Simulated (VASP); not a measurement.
The system is SnO3.

```
Sn O
1.0
     3.99288    0.00000    0.00000
     0.00000    3.99288    0.00000
     0.00000    0.00000    3.96107
Sn O
1 3
Cartesian
  0.0000 0.0000 0.0000
  1.9964 1.9964 3.2730
  0.0000 0.0000 1.9805
  1.9964 1.9964 0.6881
```

The cell was generated, and may not be a known phase.

| Property | Result |
| --- | --- |
| Program | VASP 6.6.1 |
| Task | relaxation of cell and atoms |
| Functional | PBE |
| Potentials or basis | VASP PAW PBE potentials, release 64 (Sn_d, O) |
| Cutoff | 600 eV |
| k mesh | 4 × 4 × 4 |
| Occupations | gaussian, width 0.1 eV |
| Spin | no spin polarisation |

At the start: pressure 1.7 GPa; volume 15.79 Å³/atom.

Problem. Where does the relaxation end?

Solution. Over 29 steps the energy falls by 42.6 meV/atom and the volume is 12.46 Å³/atom (-21.1 %); space group P4/mmm (No. 123, to 0.1 Å) before and after.

The path:
| step | energy change (eV) | largest force (eV/Å) | pressure (GPa) | volume (Å³) |
| --- | --- | --- | --- | --- |
| 1 | 0.0000 | 0.0819 | 1.73 | 63.15 |
| 2 | 0.0095 | 1.3169 | -3.73 | 64.69 |
| 3 | -0.0174 | 0.5952 | -0.85 | 63.83 |
| 4 | -0.0314 | 0.2378 | -0.29 | 63.82 |
| 5 | -0.0322 | 0.0687 | -0.42 | 63.82 |
| 6 | -0.0339 | 0.0350 | -0.62 | 63.49 |
| 7 | -0.0390 | 0.0490 | -1.18 | 62.51 |
| 8 | -0.0513 | 0.1494 | -2.25 | 60.55 |
| 9 | -0.0822 | 0.2073 | -3.69 | 56.69 |
| 10 | -0.0646 | 0.1447 | -2.32 | 49.24 |
| 11 | -0.0910 | 0.2278 | -3.96 | 55.16 |
| 12 | -0.0961 | 0.1060 | -4.42 | 53.90 |
| 13 | -0.1038 | 0.0917 | -4.18 | 51.55 |
| 14 | -0.1032 | 0.0433 | -4.65 | 52.84 |
| 15 | -0.1051 | 0.0643 | -4.47 | 52.20 |
| 16 | -0.1052 | 0.0647 | -4.46 | 52.17 |
| 17 | -0.1056 | 0.0658 | -4.41 | 52.07 |
| 18 | -0.1062 | 0.0683 | -4.32 | 51.89 |
| 19 | -0.1067 | 0.0755 | -4.09 | 51.53 |
| 20 | -0.1076 | 0.0679 | -4.05 | 51.52 |
| 21 | -0.1101 | 0.0447 | -3.94 | 51.48 |
| 22 | -0.1149 | 0.0018 | -3.70 | 51.39 |
| 23 | -0.1238 | 0.0955 | -3.20 | 51.22 |
| 24 | -0.1381 | 0.2875 | -2.13 | 50.88 |
| 25 | -0.1518 | 0.6975 | 0.25 | 50.19 |
| 26 | -0.1572 | 0.5743 | 0.20 | 50.14 |
| 27 | -0.1679 | 0.2190 | 0.11 | 49.96 |
| 28 | -0.1637 | 0.4324 | 0.19 | 49.61 |
| 29 | -0.1703 | 0.0311 | 0.11 | 49.83 |

Final structure:
```yaml
crystal:
  lattice:
    - [3.51434, 0.00000, 0.00000]
    - [0.00000, 3.51434, 0.00000]
    - [0.00000, 0.00000, 4.03477]
  atoms:
    - { symbol: Sn, position: [0.00000, 0.00000, 0.00000] }
    - { symbol: O, position: [0.50000, 0.50000, 0.81376] }
    - { symbol: O, position: [0.00000, 0.00000, 0.50000] }
    - { symbol: O, position: [0.50000, 0.50000, 0.18624] }
```

Caveat: the k points lie up to 0.45 Å⁻¹ apart in the final cell, too coarse for converged energies and pressures of a metal; the volume moved by over 15 % at a fixed basis, so the end points are rough.

The PBE cell relaxation behind this (4 atoms in its input) needed 3.8 min on one MPI rank of Intel Xeon 8481C. Launch command: `mpirun -np 1 vasp_std > vasp.out`. The host was shared, so the time is rough.
